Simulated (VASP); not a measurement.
Input of a VASP 6.6.1 run:

Contents of POSCAR:

```
NaCl
1.0
    0.0000000000      2.8027319616      2.8027319616
    2.8027319616      0.0000000000      2.8027319616
    2.8027319616      2.8027319616      0.0000000000
Na Cl
1 1
Direct
    0.0000000000      0.0000000000      0.0000000000
    0.5000000000      0.5000000000      0.5000000000
```

Contents of INCAR.step1:

```
PREC = Accurate ; ENCUT = 500
EDIFF = 1E-8 ; ISMEAR = 0
SIGMA = 0.01 ; LREAL = False
LASPH = True ; NELM = 100
ALGO = Normal ; LWAVE = True
LCHARG = False ; GGA = PE
```

Contents of INCAR.step2:

```
PREC = Accurate ; ENCUT = 500
EDIFF = 1E-8 ; ISMEAR = 0
SIGMA = 0.01 ; LREAL = False
LASPH = True ; NELM = 1
ALGO = Exact ; LWAVE = True
LCHARG = False ; GGA = PE
NBANDS = 38 ; LOPTICS = True
ISTART = 1
```

Contents of INCAR.step3:

```
PREC = Accurate ; ENCUT = 500
EDIFF = 1E-8 ; ISMEAR = 0
SIGMA = 0.01 ; LREAL = False
LASPH = True ; ALGO = EVGW0
LWAVE = False ; LCHARG = False
GGA = PE ; NELMGW = 1
NBANDS = 38 ; ENCUTGW = 200.0
NOMEGA = 48 ; PRECFOCK = Fast
ISTART = 1 ; NBANDSGW = 16
```

File KPOINTS:

```
regular mesh
0
Gamma
  4 4 4
```

Potentials or basis: VASP PAW PBE potentials, release 64 (Na_sv_GW, Cl_GW).

Command:

```console
$ cat potpaw_PBE.64/Na_sv_GW/POTCAR potpaw_PBE.64/Cl_GW/POTCAR > POTCAR
$ cp INCAR.step1 INCAR
$ mpirun -np 1 vasp_std > vasp.out
$ cp INCAR.step2 INCAR
$ mpirun -np 1 vasp_std > vasp.out
$ cp INCAR.step3 INCAR
$ mpirun -np 1 vasp_std > vasp.out
```

Task: Predict the quasiparticle gap.

Result: 7.89 eV.

Task: Estimate the least direct quasiparticle gap.

Result: 7.89 eV.

Task: Estimate the band gap on the k mesh, mean-field level.

Result: 5.19 eV, direct.

Caveat: the k points lie up to 0.49 Å⁻¹ apart; bands, screening cutoff and mesh are small and nothing is extrapolated, so the quasiparticle values aren't converged.

Run time: the VASP run behind this (2 atoms in its input) needed 1.7 min of wall time on one MPI rank of Intel Xeon 8259CL. The host was shared, so the time is rough.
